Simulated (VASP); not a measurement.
# LiCaCl3 (Pm-3m) in VASP: single point with PBE

Aim: the single point of LiCaCl3 with PBE.

Everything below comes from runs of VASP 6.6.1. Logs are shortened: lines on timing, memory, paths and dates and some standing lists are left out, and cuts for length are marked.

## 1. The cell of the first run

Symmetry: Pm-3m, No. 221, cubic system. Conventional cell: a = 4.731 Å, b = 4.731 Å, c = 4.731 Å, α = 90.00°, β = 90.00°, γ = 90.00°. Within 4.4 Å of Ca (site symmetry m-3m) lie 12 Cl at 3.35 Å and 8 Li at 4.10 Å. Li (site symmetry m-3m) has 6 Cl at 2.37 Å within 3.1 Å. Cl (site symmetry 4/mmm) has 2 Li at 2.37 Å within 3.1 Å.

## 2. Single point, PBE

Input file INCAR:

```
SYSTEM = LiCaCl3
PREC = Accurate
ENCUT = 750
EDIFF = 1E-6
ISMEAR = 0
SIGMA = 0.02
LREAL = .FALSE.
LASPH = .TRUE.
NELM = 120
ALGO = Normal
ISIF = 2
LWAVE = .FALSE.
LCHARG = .FALSE.
GGA = PE
NBANDS = 25
GGA_COMPAT = .FALSE.
```

Input file KPOINTS:

```
Automatic mesh
0
G
  5 5 5
  0 0 0
```

Input file POSCAR:

```
LiCaCl3
1.0
    4.7312495098      0.0000000000      0.0000000000
    0.0000000000      4.7312495098      0.0000000000
    0.0000000000      0.0000000000      4.7312495098
Ca Li Cl
1 1 3
Direct
    0.0000000000      0.0000000000      0.0000000000
    0.5000000000      0.5000000000      0.5000000000
    0.5000000000      0.5000000000      0.0000000000
    0.0000000000      0.5000000000      0.5000000000
    0.5000000000      0.0000000000      0.5000000000
```

Potentials or basis: VASP PAW PBE potentials, release 64 (Ca_sv, Li_sv, Cl).

On the command line:

```console
cat potpaw_PBE.64/Ca_sv/POTCAR potpaw_PBE.64/Li_sv/POTCAR potpaw_PBE.64/Cl/POTCAR > POTCAR
mpirun -np 1 vasp_std > vasp.out
```

OUTCAR:

```text
SYSTEM = LiCaCl3
   PREC = Accurate
   ENCUT = 750
   EDIFF = 1E-6
   ISMEAR = 0
   LREAL = .FALSE.
   LASPH = .TRUE.
   NELM = 120
   ISIF = 2
   GGA = PE

 ion  position               nearest neighbor table
   1  0.000  0.000  0.000-
   2  0.500  0.500  0.500-   3 2.37   4 2.37   5 2.37   3 2.37   5 2.37   4 2.37
   3  0.500  0.500  0.000-   2 2.37   2 2.37
   4  0.000  0.500  0.500-   2 2.37   2 2.37
   5  0.500  0.000  0.500-   2 2.37   2 2.37

  LATTYP: Found a simple cubic cell.
 ALAT       =     4.7312495098

  Lattice vectors:

 A1 = (   4.7312495098,   0.0000000000,   0.0000000000)
 A2 = (   0.0000000000,   4.7312495098,   0.0000000000)
 A3 = (   0.0000000000,   0.0000000000,   4.7312495098)

Analysis of symmetry for initial positions (statically):
=====================================================================
 Subroutine PRICEL returns:
 Original cell was already a primitive cell.

 Routine SETGRP: Setting up the symmetry group for a
 simple cubic supercell.

 Subroutine GETGRP returns: Found 48 space group operations
 (whereof 48 operations were pure point group operations)
 out of a pool of 48 trial point group operations.

The static configuration has the point symmetry O_h .

Analysis of symmetry for dynamics (positions and initial velocities):
=====================================================================
 Subroutine PRICEL returns:
 Original cell was already a primitive cell.

 Routine SETGRP: Setting up the symmetry group for a
 simple cubic supercell.

 Subroutine GETGRP returns: Found 48 space group operations
 (whereof 48 operations were pure point group operations)
 out of a pool of 48 trial point group operations.

The dynamic configuration has the point symmetry O_h .

 Subroutine INISYM returns: Found 48 space group operations
 (whereof 48 operations are pure point group operations),
 and found     1 'primitive' translations

----------------------------------------------------------------------------------------

                                     Primitive cell

  volume of cell :     105.9077

  direct lattice vectors                    reciprocal lattice vectors
     4.731249510  0.000000000  0.000000000     0.211360656  0.000000000  0.000000000
     0.000000000  4.731249510  0.000000000     0.000000000  0.211360656  0.000000000
[... 76 lines left out ...]
   EDIFF  = 0.1E-05   stopping-criterion for ELM
   LREAL  =      F    real-space projection
   EDIFFG = 0.1E-04   stopping-criterion for IOM
   NSW    =      0    number of steps for IOM
   IBRION =     -1    ionic relax: 0-MD 1-quasi-New 2-CG
   NFREE  =      0    steps in history (QN), initial steepest desc. (CG)
   ISIF   =      2    stress and relaxation
   ISYM   =      2    0-nonsym 1-usesym 2-fastsym
   POTIM  = 0.5000    time-step for ionic-motion
   TEBEG  =    0.0;   TEEND  =   0.0 temperature during run
   PSTRESS=    0.0 pullay stress
   NELECT =      34.0000    total number of electrons
   NUPDOWN=      -1.0000    fix difference up-down
   EMIN   =  10.00;   EMAX   =-10.00  energy-range for DOS
   EFERMI =   0.00;   METHOD = LEGACY
   ISMEAR =     0;   SIGMA  =   0.02  broadening in eV -4-tet -1-fermi 0-gaus
   EFERMI_NEDOS =   21; number of points for ismear=-14 and -15
   IALGO  =     38    algorithm
   IMIX   =      4    mixing-type and parameters
     AMIX     =   0.40;   BMIX     =  1.00
     AMIX_MAG =   1.60;   BMIX_MAG =  1.00
  volume/ion in A,a.u.               =      21.18       142.94
  Fermi-wavevector in a.u.,A,eV,Ry     =   1.120965  2.118316 17.096563  1.256562
  Thomas-Fermi vector in A             =   2.257615
   LORBIT       =      0    0 simple, 1 ext, 2 COOP (PROOUT), +10 PAW based schemes
   GGA     = PE    functional components
   LHFCALC =     F    Hartree Fock is set to
   AEXX    =    0.0000 exact exchange contribution
   IVDW    =     0    specifies the selected vdW correction
   LEPSILON=     F    determine dielectric tensor
   LRPA    =     F    only Hartree local field effects (RPA)
 non-spin polarized calculation
 Gauss-broadening in eV      SIGMA  =   0.02
  energy-cutoff  :      750.00
  volume of cell :      105.91
 maximum number of plane-waves:      4973
 NGX is ok and might be reduce to    42

 number of electron      33.9999998 magnetization

 Free energy of the ion-electron system (eV)
  ---------------------------------------------------
  ext. energy  EPLUGINS =         0.00000000
  ---------------------------------------------------
  free energy    TOTEN  =       -18.65958812 eV

  energy without entropy =      -18.65958812  energy(sigma->0) =      -18.65958812

 E-fermi :   1.7586     XC(G=0):  -8.8899

 val. band max:        1.5034453197   @ k =   0.4000   0.4000   0.4000
 cond. band min:       5.0134669294   @ k =   0.0000   0.0000   0.0000
 fundamental gap:      3.5100216097
 Fermi energy:         1.7585598869

 k-point     1 :       0.0000    0.0000    0.0000
  band No.  band energies     occupation
      1     -41.4544      2.00000
      2     -39.4018      2.00000
      3     -20.3125      2.00000
      4     -20.3125      2.00000
      5     -20.3125      2.00000
      6     -12.3197      2.00000
[... 269 lines left out ...]
     24      10.0257      0.00000
     25      10.5614      0.00000

------------------------ aborting loop because EDIFF is reached ----------------------------------------

  FORCE on cell =-STRESS in cart. coord.  units (eV):
  Direction    XX          YY          ZZ          XY          YZ          ZX
  --------------------------------------------------------------------------------------
  -------------------------------------------------------------------------------------
  Total       -0.0309825     -0.0309825     -0.0309825      0.0000000      0.0000000      0.0000000
  in kB       -0.4687049     -0.4687049     -0.4687049      0.0000000      0.0000000      0.0000000
  external PRESSURE =      -0.4687049 kB  Pullay stress =       0.0000000 kB

 VOLUME and BASIS-vectors are now :
 -----------------------------------------------------------------------------
  energy-cutoff  :      750.00
  volume of cell :      105.91
      direct lattice vectors                 reciprocal lattice vectors
     4.731249510  0.000000000  0.000000000     0.211360656  0.000000000  0.000000000
     0.000000000  4.731249510  0.000000000     0.000000000  0.211360656  0.000000000
     0.000000000  0.000000000  4.731249510     0.000000000  0.000000000  0.211360656

 POSITION                                       TOTAL-FORCE (eV/Angst)
 -----------------------------------------------------------------------------------
      0.00000      0.00000      0.00000         0.000000      0.000000      0.000000
      2.36562      2.36562      2.36562         0.000000      0.000000      0.000000
      2.36562      2.36562      0.00000         0.000000      0.000000      0.000000
      0.00000      2.36562      2.36562         0.000000      0.000000      0.000000
      2.36562      0.00000      2.36562         0.000000      0.000000      0.000000
 -----------------------------------------------------------------------------------
    total drift:                                0.000000     -0.000000      0.000000

  FREE ENERGIE OF THE ION-ELECTRON SYSTEM (eV)
  ---------------------------------------------------
  free  energy   TOTEN  =       -18.6595881242 eV

  energy  without entropy=      -18.6595881242  energy(sigma->0) =      -18.65958812
```

Run time: 43 s. Hardware: 1 thread of Intel Xeon (Emerald Rapids), shared host; peak memory 0.27 GiB.

Results:

| Quantity | Value |
| --- | --- |
| Free energy | -18.6596 eV |
| Pressure | 0.0 GPa |
| Band gap on the k mesh | 3.51 eV (least direct gap 3.64 eV) |

Levels at points of the mesh, in eV from the valence-band top:
| k point | band 13 | band 14 | band 15 | band 16 | band 17 | band 18 | band 19 | band 20 | band 21 | band 22 |
| --- | --- | --- | --- | --- | --- | --- | --- | --- | --- | --- |
| (0.00, 0.00, 0.00) | -0.87 | -0.87 | -0.13 | -0.13 | -0.13 | 3.51 | 3.81 | 3.81 | 4.37 | 4.37 |

Caveat: an odd mesh through Γ misses points on the zone boundary, where band edges can lie.
